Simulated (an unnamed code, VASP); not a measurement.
## MoSeS: VASP beside the unnamed code

Contents of INCAR:

```
PREC = Accurate
ENCUT = 400
EDIFF = 1E-6
ISMEAR = 0
SIGMA = 0.04
LREAL = F
LASPH = T
NELM = 120
ALGO = Normal
ISIF = 2
LWAVE = F
LCHARG = F
LDIPOL = T
IDIPOL = 3
DIPOL = 0.5 0.5 0.626
GGA = PS
IVDW = 13
NBANDS = 20
GGA_COMPAT = F
NELMDL = -8
```

Contents of KPOINTS:

```
regular mesh
0
Gamma
  12 12 1
```

Contents of POSCAR:

```
MoSeS
1.0
    3.1854263283      0.0000000000      0.0000000000
   -1.5927131641      2.7586601222      0.0000000000
    0.0000000000      0.0000000000     24.7600000000
S Mo Se
1 1 1
Direct
    0.3333333333      0.6666666667      0.5617635460
    0.6666666667      0.3333333333      0.6234974125
    0.3333333333      0.6666666667      0.6921663861
```

Input for the unnamed code:

```yaml
crystal:
  lattice:
    - [3.1854263283, 0.0, 0.0]
    - [-1.5927131641, 2.7586601222, 0.0]
    - [0.0, 0.0, 24.76]
  atoms:
    - { symbol: S, position: [0.3333333333, 0.6666666667, 0.561763546] }
    - { symbol: Mo, position: [0.6666666667, 0.3333333333, 0.6234974125] }
    - { symbol: Se, position: [0.3333333333, 0.6666666667, 0.6921663861] }
basis:
  ecutwfc: 420
kpoints:
  mp_grid: { grid: [12, 12, 1] }
hamiltonian:
  xc: pbesol
  dispersion: d4
  pseudopotentials: { kind: paw, paw: { folder: soft_1 } }
scf:
  occupations: { method: gaussian, width: 0.04 }
  n_extra_bands: 7
  max_iter: 160
output:
  forces: true
  eigenvalues: true
  write_density: true
  write_potential: true
  elf: true
  volumetric_format: npy
efield:
  axis: 3
  dipole_correction: true
```

Alike in both runs: task single point; functional PBEsol; dispersion D4; k mesh 12 × 12 × 1; occupations gaussian, width 0.04 eV; no spin polarisation.

|  | VASP | unnamed code |
| --- | --- | --- |
| version | VASP 6.6.1 | unnamed code |
| potentials or method | VASP PAW PBE potentials, release 64 (S, Mo_sv, Se), cutoff 400 eV | scalar-relativistic, plane waves, PAW |
| valence electrons in the cell | 26 | 36 |

The unnamed code gave:

| Item | Value |
| --- | --- |
| gap on the k mesh at the Fermi level (eV) | 1.73 |
| least direct gap on the mesh (eV) | 1.76 |
| rms of the force components (eV/Å) | 0.009 |

Question: Which values does VASP return?

Answer: gap on the k mesh at the Fermi level (eV): 1.74; least direct gap on the mesh (eV): 1.76; rms of the force components (eV/Å): 0.031.

VASP's potentials were made for PBE, not for PBEsol, and the unnamed code warns of the same on its side. Atom by atom the forces differ by 0.022 eV/Å (rms over components). VASP's potentials hold 26 valence electrons a cell and the unnamed code's 36, so a difference there can come from the potentials and not from the codes.

Time and hardware:

|  | VASP | unnamed code |
| --- | --- | --- |
| wall time | not given | 8.2 s |
| run on | 1 core | 2 threads |
| processor | Intel Xeon Platinum 8375C (Ice Lake) | Arm Neoverse V2 |
| launch command | `mpirun -np 1 vasp_std > vasp.out` | `dft run input.yaml --threads 2 --pin off --max-ram 5120MiB --backend cpu --events-out ev --progress --plain --runs-dir out` |

Each time is that of a single run on a shared host, so it is rough. A run may also have computed things that aren't shown. The unnamed code was a development build. These times show the scale of the cost.
